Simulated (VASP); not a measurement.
# GaC3H9 in VASP: single point with PBE

Aim: the single point of GaC3H9 with PBE.

Everything below comes from runs of VASP 6.6.1. Logs are shortened: lines on timing, memory, paths and dates and some standing lists are left out, and cuts for length are marked.

**1. The cell of the first run**

The cell holds a molecule in a box, 13 atoms: a = 15.299 Å, b = 15.942 Å, c = 15.000 Å, α = 90.00°, β = 90.00°, γ = 90.00°.

**2. Single point, PBE**

INCAR reads:

```
SYSTEM = GaH9C3
PREC = Accurate ; ENCUT = 520
EDIFF = 1E-6 ; ISMEAR = 0
SIGMA = 0.005 ; LREAL = .False.
LASPH = .True. ; NELM = 120
ALGO = Normal ; ISIF = 2
LWAVE = .False. ; LCHARG = .False.
GGA = PE ; NBANDS = 29
ISYM = 0 ; GGA_COMPAT = .False.
NELMDL = -8
```

KPOINTS reads:

```
regular mesh
0
Gamma
  1 1 1
  0 0 0
```

POSCAR reads:

```
GaH9C3
1.0
   15.2987813597      0.0000000000      0.0000000000
    0.0000000000     15.9421707347      0.0000000000
    0.0000000000      0.0000000000     15.0000000000
Ga C H
1 3 9
Direct
    0.4862157325      0.5007608203      0.5009293089
    0.6155888715      0.5007553117      0.4983221619
    0.4218282800      0.6084683353      0.5010372458
    0.4217608598      0.3930910912      0.5019227770
    0.6400844395      0.4987574589      0.5673300304
    0.6417553521      0.4454805527      0.4637992341
    0.6420567071      0.5576275234      0.4671671050
    0.4123573566      0.6292453541      0.4316890887
    0.3569154030      0.6027752384      0.5315677099
    0.4585782889      0.6580219888      0.5353749883
    0.4072898129      0.3745976975      0.4327398579
    0.4603490111      0.3423585535      0.5318977892
    0.3590754812      0.3981829072      0.5370976757
```

Potentials or basis: VASP PAW PBE potentials, release 64 (Ga_d, C, H).

On the command line:

```sh
> cat potpaw_PBE.64/Ga_d/POTCAR potpaw_PBE.64/C/POTCAR potpaw_PBE.64/H/POTCAR > POTCAR
> mpirun -np 1 vasp_gam > vasp.out
```

OUTCAR:

```text
SYSTEM = GaH9C3
   PREC = Accurate
   ENCUT = 520
   EDIFF = 1E-6
   ISMEAR = 0
   LREAL = .False.
   LASPH = .True.
   NELM = 120
   ISIF = 2
   GGA = PE
   ISYM = 0
   NELMDL = -8

 ion  position               nearest neighbor table
   1  0.486  0.501  0.501-   3 1.98   4 1.98   2 1.98
   2  0.616  0.501  0.498-   7 1.10   6 1.10   5 1.10   1 1.98
   3  0.422  0.608  0.501-   9 1.10  10 1.10   8 1.10   1 1.98
   4  0.422  0.393  0.502-  13 1.10  12 1.10  11 1.10   1 1.98
   5  0.640  0.499  0.567-   2 1.10
   6  0.642  0.445  0.464-   2 1.10
   7  0.642  0.558  0.467-   2 1.10
   8  0.412  0.629  0.432-   3 1.10
   9  0.357  0.603  0.532-   3 1.10
  10  0.459  0.658  0.535-   3 1.10
  11  0.407  0.375  0.433-   4 1.10
  12  0.460  0.342  0.532-   4 1.10
  13  0.359  0.398  0.537-   4 1.10

IMPORTANT INFORMATION: All symmetrisations will be switched off!
NOSYMM: (Re-)initialisation of all symmetry stuff for point group C_1.

----------------------------------------------------------------------------------------

                                     Primitive cell

  volume of cell :    3658.4368

  direct lattice vectors                    reciprocal lattice vectors
    15.298781360  0.000000000  0.000000000     0.065364683  0.000000000  0.000000000
     0.000000000 15.942170735  0.000000000     0.000000000  0.062726715  0.000000000
     0.000000000  0.000000000 15.000000000     0.000000000  0.000000000  0.066666667

  length of vectors
    15.298781360 15.942170735 15.000000000     0.065364683  0.062726715  0.066666667

  position of ions in fractional coordinates (direct lattice)
     0.486215732  0.500760820  0.500929309
     0.615588872  0.500755312  0.498322162
     0.421828280  0.608468335  0.501037246
     0.421760860  0.393091091  0.501922777
     0.640084440  0.498757459  0.567330030
     0.641755352  0.445480553  0.463799234
     0.642056707  0.557627523  0.467167105
     0.412357357  0.629245354  0.431689089
     0.356915403  0.602775238  0.531567710
     0.458578289  0.658021989  0.535374988
     0.407289813  0.374597698  0.432739858
     0.460349011  0.342358553  0.531897789
     0.359075481  0.398182907  0.537097676

  ion indices of the primitive-cell ions
   primitive index   ion index
                 1           1
                 2           2
[... 67 lines left out ...]
   POTIM  = 0.5000    time-step for ionic-motion
   TEBEG  =    0.0;   TEEND  =   0.0 temperature during run
   PSTRESS=    0.0 pullay stress
   NELECT =      34.0000    total number of electrons
   NUPDOWN=      -1.0000    fix difference up-down
   EMIN   =  10.00;   EMAX   =-10.00  energy-range for DOS
   EFERMI =   0.00;   METHOD = LEGACY
   ISMEAR =     0;   SIGMA  =   0.01  broadening in eV -4-tet -1-fermi 0-gaus
   EFERMI_NEDOS =   21; number of points for ismear=-14 and -15
   IALGO  =     38    algorithm
   IMIX   =      4    mixing-type and parameters
     AMIX     =   0.40;   BMIX     =  1.00
     AMIX_MAG =   1.60;   BMIX_MAG =  1.00
  volume/ion in A,a.u.               =     281.42      1899.10
  Fermi-wavevector in a.u.,A,eV,Ry     =   0.344193  0.650431  1.611871  0.118469
  Thomas-Fermi vector in A             =   1.250994
   LORBIT       =      0    0 simple, 1 ext, 2 COOP (PROOUT), +10 PAW based schemes
   GGA     = PE    functional components
   LHFCALC =     F    Hartree Fock is set to
   AEXX    =    0.0000 exact exchange contribution
   IVDW    =     0    specifies the selected vdW correction
   LEPSILON=     F    determine dielectric tensor
   LRPA    =     F    only Hartree local field effects (RPA)
 non-spin polarized calculation
 Gauss-broadening in eV      SIGMA  =   0.01
  energy-cutoff  :      520.00
  volume of cell :     3658.44
 maximum number of plane-waves:     49269
 NGX is ok and might be reduce to   120
   NGX = 57   NGY = 59   NGZ = 55

 number of electron      33.9999996 magnetization

 Free energy of the ion-electron system (eV)
  ---------------------------------------------------
  ext. energy  EPLUGINS =         0.00000000
  ---------------------------------------------------
  free energy    TOTEN  =       -62.39086575 eV

  energy without entropy =      -62.39086575  energy(sigma->0) =      -62.39086575

 E-fermi :  -6.0239     XC(G=0):  -0.5125

 val. band max:       -6.0647327248   @ k =   0.0000   0.0000   0.0000
 cond. band min:      -1.2204531651   @ k =   0.0000   0.0000   0.0000
 fundamental gap:      4.8442795597
 Fermi energy:        -6.0238774908

 k-point     1 :       0.0000    0.0000    0.0000
  band No.  band energies     occupation
      1     -18.4692      2.00000
      2     -18.2155      2.00000
      3     -18.2133      2.00000
      4     -18.1833      2.00000
      5     -18.1782      2.00000
      6     -16.5312      2.00000
[... 21 lines left out ...]
     28       0.9405      0.00000
     29       0.9690      0.00000

------------------------ aborting loop because EDIFF is reached ----------------------------------------

  FORCE on cell =-STRESS in cart. coord.  units (eV):
  Direction    XX          YY          ZZ          XY          YZ          ZX
  --------------------------------------------------------------------------------------
  -------------------------------------------------------------------------------------
  Total       -0.0813519     -0.0870599     -0.0412451      0.0001882     -0.0002208      0.0029624
  in kB       -0.0356273     -0.0381271     -0.0180629      0.0000824     -0.0000967      0.0012974
  external PRESSURE =      -0.0306058 kB  Pullay stress =       0.0000000 kB

 VOLUME and BASIS-vectors are now :
 -----------------------------------------------------------------------------
  energy-cutoff  :      520.00
  volume of cell :     3658.44
      direct lattice vectors                 reciprocal lattice vectors
    15.298781360  0.000000000  0.000000000     0.065364683  0.000000000  0.000000000
     0.000000000 15.942170735  0.000000000     0.000000000  0.062726715  0.000000000
     0.000000000  0.000000000 15.000000000     0.000000000  0.000000000  0.066666667

 POSITION                                       TOTAL-FORCE (eV/Angst)
 -----------------------------------------------------------------------------------
      7.43851      7.98321      7.51394         0.000378     -0.000486      0.004274
      9.41776      7.98313      7.47483        -0.026365     -0.000429     -0.002934
      6.45346      9.70031      7.51556         0.010421     -0.017909      0.000902
      6.45243      6.26673      7.52884         0.012848      0.018874     -0.000173
      9.79251      7.95128      8.50995         0.009802     -0.000588      0.024060
      9.81807      7.10193      6.95699         0.007493     -0.020871     -0.011580
      9.82269      8.88979      7.00751         0.007956      0.021662     -0.010308
      6.30857     10.03154      6.47534        -0.002626      0.005516     -0.024471
      5.46037      9.60955      7.97352        -0.020948     -0.004490      0.009827
      7.01569     10.49030      8.03062         0.013326      0.015066      0.011805
      6.23104      5.97190      6.49110        -0.005038     -0.004467     -0.024044
      7.04278      5.45794      7.97847         0.014072     -0.015472      0.010786
      5.49342      6.34790      8.05647        -0.021320      0.003594      0.011856
 -----------------------------------------------------------------------------------
    total drift:                                0.001193     -0.000157     -0.000805

  FREE ENERGIE OF THE ION-ELECTRON SYSTEM (eV)
  ---------------------------------------------------
  free  energy   TOTEN  =       -62.3908657492 eV

  energy  without entropy=      -62.3908657492  energy(sigma->0) =      -62.39086575
```

stdout:

```text
POSCAR found type information on POSCAR GaC H
 POSCAR found :  3 types and      13 ions
 scaLAPACK will be used
 LDA part: xc-table for (Slater+PW92), standard interpolation
 POSCAR, INCAR and KPOINTS ok, starting setup
 FFT: planning ... GRIDC
 FFT: planning ... GRID_SOFT
 FFT: planning ... GRID
 WAVECAR not read
 entering main loop
```

It took 11 min on 1 thread of Intel Xeon 8481C, shared host; peak memory 2.3 GiB.

Results:

* Free energy: -62.3909 eV
* Largest force: 0.027 eV/Å
* Gap between the frontier levels: 4.84 eV

Forces on the atoms (eV/Å):
```
Ga   0.000  0.000  0.004
C   -0.026  0.000 -0.003
C    0.010 -0.018  0.001
C    0.013  0.019  0.000
H    0.010 -0.001  0.024
H    0.007 -0.021 -0.012
H    0.008  0.022 -0.010
H   -0.003  0.006 -0.024
H   -0.021 -0.004  0.010
H    0.013  0.015  0.012
H   -0.005 -0.004 -0.024
H    0.014 -0.015  0.011
H   -0.021  0.004  0.012
```
